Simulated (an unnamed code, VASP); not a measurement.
Mo in VASP and in the unnamed code

File INCAR:

```
  ALGO = Normal
  EDIFF = 1E-6
  ENCUT = 520
  GGA = PE
  ISIF = 2
  ISMEAR = -1
  LASPH = T
  LCHARG = F
  LREAL = F
  LWAVE = F
  NBANDS = 28
  NELM = 100
  PREC = Accurate
  SIGMA = 0.1
```

KPOINTS

```
k-points
0
Gamma
  10 10 1
```

The input POSCAR:

```
Mo
1.0
    4.4701026544      0.0000000000      0.0000000000
   -2.2350513272      3.8712224563      0.0000000000
    0.0000000000      0.0000000000     17.8249000000
Mo
3
Direct
    0.1666666667      0.3333333333      0.4756513290
    0.5000000000      1.0000000000      0.5000000022
    0.8333333333      0.6666666667      0.5243486685
```

Input for the unnamed code:

```yaml
crystal:
  lattice:
    - [4.4701026544, 0.0, 0.0]
    - [-2.2350513272, 3.8712224563, 0.0]
    - [0.0, 0.0, 17.8249]
  atoms:
    - { symbol: Mo, position: [0.1666666667, 0.3333333333, 0.475651329] }
    - { symbol: Mo, position: [0.5, 1.0, 0.5000000022] }
    - { symbol: Mo, position: [0.8333333333, 0.6666666667, 0.5243486685] }
kpoints:
  mp_grid: { grid: [10, 10, 1] }
scf:
  occupations: { method: fermi_dirac, width: 0.1 }
hamiltonian:
  xc: pbe
  pseudopotentials: { kind: paw }
output:
  forces: true
  stress: true
  eigenvalues: true
  core_levels:
    shells: { Mo: ["3d"] }
    counted_from: fermi_level
    add_spin: false
```

Alike in both runs: task single point; functional PBE; k mesh 10 × 10 × 1; occupations fermi-dirac, width 0.1 eV; no spin polarisation.

|  | VASP | unnamed code |
| --- | --- | --- |
| version | VASP 6.6.1 | unnamed code |
| potentials or method | VASP PAW PBE potentials, release 64 (Mo_sv) | PAW with the unnamed code's default frozen-core files, scalar-relativistic |
| plane-wave cutoff (eV) | 520 | 420 |
| valence electrons in the cell | 42 | 42 |

|  | VASP | unnamed code | unnamed code less VASP |
| --- | --- | --- | --- |
| rms of the force components (eV/Å) | 0.006 | 0.002 | -0.0045 |

Atom by atom the forces differ by 0.008 eV/Å (rms over components).

Run times:

- unnamed code: 15 s of wall time on 1 thread of an Intel Xeon 6975P-C (Granite Rapids), started by `dft run input.yaml --threads 1 --pin off --max-ram 3584MiB --backend cpu --events-out ev --progress --plain --runs-dir out`.

Each run was timed once on a host shared with other jobs, which can slow it. A run may also have computed things that aren't shown. The unnamed code was a development build. These times show the scale of the cost.
